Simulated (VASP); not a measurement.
# VN2 (P1) in VASP: relaxation of cell and atoms with PBE

Aim: the relaxation of cell and atoms of VN2 with PBE.

Program: VASP 6.6.1. These are calculated values, not measurements. Logs are shortened: lines on timing, memory, paths and dates and some standing lists are left out, and cuts for length are marked.

### Step 1. The cell of the first run

The typed cell holds 6 atoms: a = 3.932 Å, b = 3.932 Å, c = 3.932 Å, α = 113.67°, β = 113.67°, γ = 101.36°.

### Step 2. Relaxation of cell and atoms, PBE

Input file INCAR:

```
SYSTEM = VN2
PREC = Accurate
ENCUT = 600
EDIFF = 1E-6
ISMEAR = 0
SIGMA = 0.1
LREAL = .FALSE.
LASPH = .TRUE.
NELM = 60
ALGO = Normal
ISIF = 3
LWAVE = .FALSE.
LCHARG = .FALSE.
GGA = PE
IBRION = 2
NSW = 100
EDIFFG = -0.005
```

Input file KPOINTS:

```
Automatic mesh
0
G
  6 6 6
  0 0 0
```

Input file POSCAR:

```
VN2
1.0
   -2.1507500000      2.1507500000      2.4913500000
    2.1507500000     -2.1507500000      2.4913500000
    2.1507500000      2.1507500000     -2.4913500000
V N
2 4
Direct
    0.2422886566      0.2629714733     -0.0189876134
    0.7734651845      0.7089908518      0.0213792560
    0.1581823301      0.6678367006      0.7709041249
    0.5938544529      0.8632981274      0.4699136133
    0.8961503189      0.3653022884      0.2395390711
    0.3455760203      0.0636080829      0.5234175542
```

Potentials or basis: VASP PAW PBE potentials, release 64 (V_sv, N).

The run is started by

```console
$ cat potpaw_PBE.64/V_sv/POTCAR potpaw_PBE.64/N/POTCAR > POTCAR
$ mpirun -np 1 vasp_std > vasp.out
```

OUTCAR:

```text
SYSTEM = VN2
   PREC = Accurate
   ENCUT = 600
   EDIFF = 1E-6
   ISMEAR = 0
   LREAL = .FALSE.
   LASPH = .TRUE.
   NELM = 60
   ISIF = 3
   GGA = PE
   IBRION = 2
   NSW = 100
   EDIFFG = -0.005

 ion  position               nearest neighbor table
   1  0.242  0.263  0.981-   6 1.90   5 2.01   4 2.03   3 2.05   3 2.09   4 2.19   5 2.23   2 2.35
                             2 2.66   2 2.79
   2  0.773  0.709  0.021-   5 1.91   6 1.97   4 2.07   3 2.11   3 2.16   6 2.19   5 2.24   1 2.35
                             1 2.66   1 2.79
   3  0.158  0.668  0.771-   5 1.62   1 2.05   1 2.09   2 2.11   2 2.16
   4  0.594  0.863  0.470-   6 1.40   1 2.03   2 2.07   1 2.19
   5  0.896  0.365  0.240-   3 1.62   2 1.91   1 2.01   1 2.23   2 2.24
   6  0.346  0.064  0.523-   4 1.40   1 1.90   2 1.97   2 2.19

  LATTYP: Found a body centered tetragonal cell.
 ALAT       =     4.3015000000
 C/A-ratio  =     1.1583633616

  Lattice vectors:

 A1 = (  -2.1507500000,   2.1507500000,   2.4913500000)
 A2 = (   2.1507500000,  -2.1507500000,   2.4913500000)
 A3 = (   2.1507500000,   2.1507500000,  -2.4913500000)

Analysis of symmetry for initial positions (statically):
=====================================================================
 Subroutine PRICEL returns:
 Original cell was already a primitive cell.

 Routine SETGRP: Setting up the symmetry group for a
 body centered tetragonal supercell.

 Subroutine GETGRP returns: Found  1 space group operations
 (whereof  1 operations were pure point group operations)
 out of a pool of 16 trial point group operations.

The static configuration has the point symmetry C_1 .

Analysis of symmetry for dynamics (positions and initial velocities):
=====================================================================
 Subroutine PRICEL returns:
 Original cell was already a primitive cell.

 Routine SETGRP: Setting up the symmetry group for a
 body centered tetragonal supercell.

 Subroutine GETGRP returns: Found  1 space group operations
 (whereof  1 operations were pure point group operations)
 out of a pool of 16 trial point group operations.

The dynamic configuration has the point symmetry C_1 .

 Subroutine INISYM returns: Found  1 space group operations
 (whereof  1 operations are pure point group operations),
 and found     1 'primitive' translations

----------------------------------------------------------------------------------------

                                     Primitive cell

  volume of cell :      46.0972

  direct lattice vectors                    reciprocal lattice vectors
    -2.150750000  2.150750000  2.491350000     0.000000000  0.232477043  0.200694403
     2.150750000 -2.150750000  2.491350000     0.232477043  0.000000000  0.200694403
     2.150750000  2.150750000 -2.491350000     0.232477043  0.232477043  0.000000000

  length of vectors
     3.931701406  3.931701406  3.931701406     0.307121830  0.307121830  0.328772187

  position of ions in fractional coordinates (direct lattice)
     0.242288657  0.262971473  0.981012387
     0.773465184  0.708990852  0.021379256
     0.158182330  0.667836701  0.770904125
     0.593854453  0.863298127  0.469913613
     0.896150319  0.365302288  0.239539071
     0.345576020  0.063608083  0.523417554

  ion indices of the primitive-cell ions
   primitive index   ion index
                 1           1
                 2           2
                 3           3
                 4           4
                 5           5
                 6           6

----------------------------------------------------------------------------------------

 KPOINTS: Automatic mesh

Automatic generation of k-mesh.
 Grid dimensions read from file:
 generate k-points for:    6    6    6

 Generating k-lattice:

  Cartesian coordinates                     Fractional coordinates (reciprocal lattice)
     0.000000000  0.038746174  0.033449067     0.166666667  0.000000000  0.000000000
     0.038746174  0.000000000  0.033449067     0.000000000  0.166666667  0.000000000
     0.038746174  0.038746174  0.000000000     0.000000000  0.000000000  0.166666667

  Length of vectors
     0.051186972  0.051186972  0.054795364

  Shift w.r.t. Gamma in fractional coordinates (k-lattice)
     0.000000000  0.000000000  0.000000000

 Subroutine IBZKPT returns following result:
 ===========================================

 Found    112 irreducible k-points:

 Following reciprocal coordinates:
            Coordinates               Weight
  0.000000  0.000000  0.000000      1.000000
  0.166667 -0.000000  0.000000      2.000000
 -0.000000  0.166667  0.000000      2.000000
 -0.000000  0.166667 -0.166667      2.000000
  0.166667 -0.000000 -0.166667      2.000000
  0.333333 -0.000000  0.000000      2.000000
[... 16 lines left out ...]
  0.500000  0.000000  0.166667      2.000000
 -0.333333 -0.166667  0.500000      2.000000
 [... further k-points ...]
   k-points           NKPTS =    112   k-points in BZ     NKDIM =    112   number of bands    NBANDS=     27
   number of dos      NEDOS =    301   number of ions     NIONS =      6
   total plane-waves  NPLWV =  32768
   dimension x,y,z NGX =    32 NGY =   32 NGZ =   32
   dimension x,y,z NGXF=    64 NGYF=   64 NGZF=   64
   ions per type =               2   4
   NGX,Y,Z   is equivalent  to a cutoff of  13.53, 13.53, 13.53 a.u.
   NGXF,Y,Z  is equivalent  to a cutoff of  27.06, 27.06, 27.06 a.u.
 SYSTEM =  VN2
   PREC   = accura    normal or accurate (medium, high low for compatibility)
   ISTART =      0    job   : 0-new  1-cont  2-samecut
   ICHARG =      2    charge: 1-file 2-atom 10-const
   ISPIN  =      1    spin polarized calculation?
   LNONCOLLINEAR =      F non collinear calculations
   LSORBIT =      F    spin-orbit coupling
   LASPH  =      T    aspherical Exc in radial PAW
   ENCUT  =  600.0 eV  44.10 Ry    6.64 a.u.   7.85  7.85  7.85*2*pi/ulx,y,z
   NELM   =     60;   NELMIN=  2; NELMDL= -5     # of ELM steps
   EDIFF  = 0.1E-05   stopping-criterion for ELM
   LREAL  =      F    real-space projection
   EDIFFG = -.5E-02   stopping-criterion for IOM
   NSW    =    100    number of steps for IOM
   IBRION =      2    ionic relax: 0-MD 1-quasi-New 2-CG
   NFREE  =      1    steps in history (QN), initial steepest desc. (CG)
   ISIF   =      3    stress and relaxation
   ISYM   =      2    0-nonsym 1-usesym 2-fastsym
   POTIM  = 0.5000    time-step for ionic-motion
   TEBEG  =    0.0;   TEEND  =   0.0 temperature during run
   PSTRESS=    0.0 pullay stress
   NELECT =      46.0000    total number of electrons
   NUPDOWN=      -1.0000    fix difference up-down
   EMIN   =  10.00;   EMAX   =-10.00  energy-range for DOS
   EFERMI =   0.00;   METHOD = LEGACY
   ISMEAR =     0;   SIGMA  =   0.10  broadening in eV -4-tet -1-fermi 0-gaus
   EFERMI_NEDOS =   21; number of points for ismear=-14 and -15
   IALGO  =     38    algorithm
   IMIX   =      4    mixing-type and parameters
     AMIX     =   0.40;   BMIX     =  1.00
     AMIX_MAG =   1.60;   BMIX_MAG =  1.00
  volume/ion in A,a.u.               =       7.68        51.85
  Fermi-wavevector in a.u.,A,eV,Ry     =   1.635947  3.091492 36.413581  2.676323
  Thomas-Fermi vector in A             =   2.727335
   LORBIT       =      0    0 simple, 1 ext, 2 COOP (PROOUT), +10 PAW based schemes
   GGA     = PE    functional components
   LHFCALC =     F    Hartree Fock is set to
   AEXX    =    0.0000 exact exchange contribution
   IVDW    =     0    specifies the selected vdW correction
   LEPSILON=     F    determine dielectric tensor
   LRPA    =     F    only Hartree local field effects (RPA)
 conjugate gradient relaxation of ions
 non-spin polarized calculation
 Gauss-broadening in eV      SIGMA  =   0.10
  energy-cutoff  :      600.00
  volume of cell :       46.10
 maximum number of plane-waves:      1561
   NGX = 15   NGY = 15   NGZ = 15

--------------------------------------- Ionic step        1  -------------------------------------------

 number of electron      46.0000000 magnetization

 Free energy of the ion-electron system (eV)
  ---------------------------------------------------
  ext. energy  EPLUGINS =         0.00000000
  ---------------------------------------------------
  free energy    TOTEN  =       -51.40398211 eV

  energy without entropy =      -51.39113731  energy(sigma->0) =      -51.39755971

------------------------ aborting loop because EDIFF is reached ----------------------------------------

  FORCE on cell =-STRESS in cart. coord.  units (eV):
  Direction    XX          YY          ZZ          XY          YZ          ZX
  --------------------------------------------------------------------------------------
  -------------------------------------------------------------------------------------
  Total       -0.0801759      4.4760101      6.4472702      0.8552952     -3.8283738     -1.4511361
  in kB       -2.7866348    155.5704262    224.0845192     29.7270629   -133.0608581    -50.4364064
  external PRESSURE =     125.6227702 kB  Pullay stress =       0.0000000 kB
[... 101 lines left out ...]
  FREE ENERGIE OF THE ION-ELECTRON SYSTEM (eV)
  ---------------------------------------------------
  free  energy   TOTEN  =       -52.9847771549 eV

  energy  without entropy=      -52.9733281474  energy(sigma->0) =      -52.97905265

[... ionic steps 4 to 24 ...]

--------------------------------------- Ionic step       25  -------------------------------------------

 number of electron      45.9999998 magnetization

------------------------ aborting loop because EDIFF is reached ----------------------------------------

  FORCE on cell =-STRESS in cart. coord.  units (eV):
  Direction    XX          YY          ZZ          XY          YZ          ZX
  --------------------------------------------------------------------------------------
  -------------------------------------------------------------------------------------
  Total       -0.0095190      0.0023995     -0.0125647     -0.0007421     -0.0008698      0.0031860
  in kB       -0.3304223      0.0832916     -0.4361447     -0.0257581     -0.0301937      0.1105925
  external PRESSURE =      -0.2277585 kB  Pullay stress =       0.0000000 kB
[... 65 lines left out ...]
  energy  without entropy=      -53.3495242826  energy(sigma->0) =      -53.35587644

--------------------------------------- Ionic step       27  -------------------------------------------

 number of electron      45.9999998 magnetization

 Free energy of the ion-electron system (eV)
  ---------------------------------------------------
  ext. energy  EPLUGINS =         0.00000000
  ---------------------------------------------------
  free energy    TOTEN  =       -53.36223089 eV

  energy without entropy =      -53.34952124  energy(sigma->0) =      -53.35587606

 E-fermi :  11.4255     XC(G=0): -13.6532

 val. band max:       11.4240043672   @ k =   0.5000   0.5000   0.3333
 cond. band min:      11.4576292824   @ k =   0.0000   0.0000   0.5000
 fundamental gap:      0.0336249152
 Fermi energy:        11.4254870758

 k-point     1 :       0.0000    0.0000    0.0000
  band No.  band energies     occupation
      1     -54.1720      2.00000
      2     -54.0118      2.00000
      3     -28.2519      2.00000
      4     -28.0256      2.00000
      5     -28.0256      2.00000
      6     -28.0154      2.00000
[... 709 lines left out ...]
     26      12.5259      0.00000
     27      12.6242      0.00000

 [... further k-points ...]
[... 5 lines left out ...]
  --------------------------------------------------------------------------------------
  -------------------------------------------------------------------------------------
  Total       -0.0201305     -0.0157762     -0.0220269     -0.0009446     -0.0026768     -0.0012275
  in kB       -0.6987225     -0.5475846     -0.7645467     -0.0327877     -0.0929109     -0.0426072
  external PRESSURE =      -0.6702846 kB  Pullay stress =       0.0000000 kB
[... 21 lines left out ...]
  FREE ENERGIE OF THE ION-ELECTRON SYSTEM (eV)
  ---------------------------------------------------
  free  energy   TOTEN  =       -53.3622308917 eV

  energy  without entropy=      -53.3495212367  energy(sigma->0) =      -53.35587606

 reached required accuracy - stopping structural energy minimisation
```

Wall time 15 min (1 thread of Intel Xeon 6975P-C (Granite Rapids), shared host); peak memory 0.3 GiB.

Results:

```yaml
Free_energy: -53.3622 eV
Relaxed_volume: 7.69 Å³/atom
Relaxed_cell: a = 3.934 Å, b = 3.934 Å, c = 3.933 Å, α = 113.68°, β = 113.68°, γ = 101.34°
Space_group_after_relaxing_to_0.1_Å: I4/mcm (No. 140)
Energy_gained_by_relaxing: 326.4 meV/atom
Ionic_steps: 27
Pressure_after_relaxing: -0.1 GPa
Largest_force_after_relaxing: 0.004 eV/Å
Band_gap_on_the_k_mesh: zero (bands 23 and 24 overlap by 0.29 eV)
```

Forces in eV/Å, atoms in the order of the input:
```
V    0.000  0.000 -0.001
V    0.000  0.000  0.002
N    0.002  0.002  0.000
N   -0.003  0.003  0.000
N   -0.002 -0.001 -0.002
N    0.003 -0.002  0.001
```

The path:
```tsv
step	energy change (eV)	largest force (eV/Å)	pressure (GPa)	volume (Å³)
1	0.0000	4.6802	12.56	46.10
2	-1.4093	1.5256	-14.86	50.15
3	-1.5808	1.4295	-13.02	49.06
4	-1.6211	4.2135	12.17	45.38
5	-1.7738	1.5340	-1.19	46.98
6	-1.9068	0.5933	3.93	45.54
7	-1.9080	0.5360	3.31	45.67
8	-1.9503	0.3136	-0.27	46.18
9	-1.9507	0.3077	-0.65	46.24
10	-1.9551	0.3319	0.49	46.13
11	-1.9557	0.2212	0.17	46.16
12	-1.9574	0.0791	-0.14	46.17
13	-1.9575	0.0545	-0.11	46.17
14	-1.9578	0.0372	0.12	46.14
15	-1.9579	0.0518	0.24	46.13
16	-1.9580	0.0319	-0.06	46.17
17	-1.9581	0.0348	-0.09	46.17
18	-1.9582	0.0181	-0.08	46.17
19	-1.9582	0.0155	-0.05	46.16
20	-1.9582	0.0098	0.04	46.15
21	-1.9582	0.0090	0.13	46.14
22	-1.9582	0.0116	-0.07	46.17
23	-1.9582	0.0061	0.09	46.15
24	-1.9582	0.0079	-0.08	46.16
25	-1.9582	0.0068	-0.02	46.16
26	-1.9582	0.0063	0.01	46.16
27	-1.9582	0.0042	-0.07	46.16
```

Final structure:
```
CELL_PARAMETERS angstrom
-2.15163 2.15113 2.49324
2.15161 -2.15144 2.49291
2.15140 2.15169 -2.49272
ATOMIC_POSITIONS crystal
V 0.25315 0.24021 0.00103
V 0.74997 0.73707 0.00103
N 0.11529 0.60226 0.72831
N 0.61518 0.87499 0.50093
N 0.88793 0.37513 0.27374
N 0.38800 0.10235 0.50112
```

Caveat: the run has no spin polarisation. With open d or f shells a metallic result of PBE can be an artefact of self-interaction; +U or a hybrid may open a gap.

The gap in the log of VASP goes by the Fermi energy; the results here count the filled bands.